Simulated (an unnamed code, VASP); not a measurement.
**Ta2S in VASP and in the unnamed code**

```xyz
3
Lattice="2.8048 0.0000 0.0000 0.0000 2.8048 0.0000 0.0000 0.0000 7.5337" Properties=species:S:1:pos:R:3 pbc="T T T"
Ta    1.4024    1.4024    1.4007
Ta    1.4024    1.4024    6.1330
S     1.4024    1.4024    3.7669
```

Alike in both runs: task single point; functional PBE-based screened hybrid; k mesh 5 × 5 × 2; occupations fermi-dirac, width 0.05 eV; no spin polarisation.

|  | VASP | unnamed code |
| --- | --- | --- |
| version | VASP 6.6.1 | unnamed code |
| potentials or method | VASP PAW PBE potentials, release 64 (Ta_pv, S) | unnamed-code PAW |
| plane-wave cutoff (eV) | 520 | 420 |
| valence electrons in the cell | 28 | 32 |

VASP gave:

```
gap on the k mesh at the Fermi level (eV)                     : none
pressure (GPa)                                                : 0.9
traceless stress, the component that is largest in VASP (GPa) : 5.29
rms of the force components (eV/Å)                            : 0.286
```

**Question.** What did the unnamed code give for the same quantities?

**Answer.** gap on the k mesh at the Fermi level (eV): none; pressure (GPa): 1.0; traceless stress, the component that is largest in VASP (GPa): 5.32; rms of the force components (eV/Å): 0.282.

VASP's potentials were made for PBE, not for PBE-based screened hybrid. Atom by atom the forces differ by 0.004 eV/Å (rms over components). A gap of «none» marks a metal or a gap that the smearing closes. VASP's potentials hold 28 valence electrons a cell and the unnamed code's 32, so a difference there can come from the potentials and not from the codes.

The k mesh is coarse, so the values compare programs but aren't converged. Spin-orbit coupling is off throughout.

Cost of the runs:

- unnamed code: 34 s of wall time on 1 NVIDIA H100 GPU, with 2 threads of an AMD EPYC 7R13 (Zen 3).

Each time is that of a single run on a shared host, so it is rough. A time includes anything else that the run computed. The unnamed code was a development build.
